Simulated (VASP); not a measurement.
Input of a VASP 6.6.1 run:

File INCAR:

```
PREC = Accurate
ENCUT = 520
EDIFF = 1E-6
ISMEAR = 0
SIGMA = 0.05
LREAL = False
LASPH = True
NELM = 80
ALGO = Normal
ISIF = 2
LWAVE = False
LCHARG = False
LDIPOL = True
IDIPOL = 3
DIPOL = 0.5 0.5 0.307
GGA = PE
IVDW = 12
NBANDS = 42
```

KPOINTS

```
regular mesh
0
Gamma
  6 8 1
```

Contents of POSCAR:

```
C13O
1.0
    4.9292228556      0.0000000000      0.0000000000
    0.6166369004      3.5586578569      0.0000000000
    0.0000000000      0.0000000000     23.5476436662
C O
13 1
Direct
    0.3564276904      0.1499632950      0.1698683765
    0.8564276904      0.1499632950      0.1698683765
    0.0989390319      0.2099625321      0.1987042506
    0.5989390319      0.2099625321      0.1987042506
    0.0841110515      0.3299262085      0.2563592746
    0.5841110516      0.3299262085      0.2563592746
    0.3266667349      0.3895095996      0.2844286850
    0.8266667349      0.3895095996      0.2844286850
    0.3105178057      0.5194460749      0.3444814082
    0.8105178057      0.5194460749      0.3444814082
    0.0532190510      0.5779316571      0.3693636522
    0.5532190510      0.5779316571      0.3693636522
    0.4282190510      0.5779316571      0.5498488023
    0.4282190510      0.5779316571      0.5010116440
```

Potentials or basis: VASP PAW PBE potentials, release 64 (C, O).

The run is started by

```bash
$ cat potpaw_PBE.64/C/POTCAR potpaw_PBE.64/O/POTCAR > POTCAR
$ mpirun -np 1 vasp_std > vasp.out
```

Question: What does it give for the dispersion energy per atom?

Answer: -0.105 eV.

Question: Predict the band gap on the k mesh.

Answer: Zero (bands 29 and 30 overlap by 0.07 eV).

Question: What does it give for the largest force?

Answer: 3.323 eV/Å.

Forces in eV/Å, atoms in the order of the input:
```
C    0.004  0.463  1.677
C    0.020  0.460  1.668
C   -0.012 -0.942 -3.178
C   -0.005 -0.946 -3.186
C   -0.019  0.470  1.456
C    0.012  0.466  1.444
C    0.013  0.006  0.033
C   -0.015 -0.004  0.007
C   -0.006  0.029  0.088
C    0.002 -0.021 -0.067
C   -0.054  0.024  0.121
C    0.076 -0.002 -0.068
C    0.006  0.002 -0.719
O   -0.023 -0.005  0.725
```

Run time: the PBE+D3(BJ) single point behind this (14 atoms in its input) took 7.7 min of wall time on one MPI rank of Intel Xeon 6975P-C (Granite Rapids). The host was shared, so the time is rough.
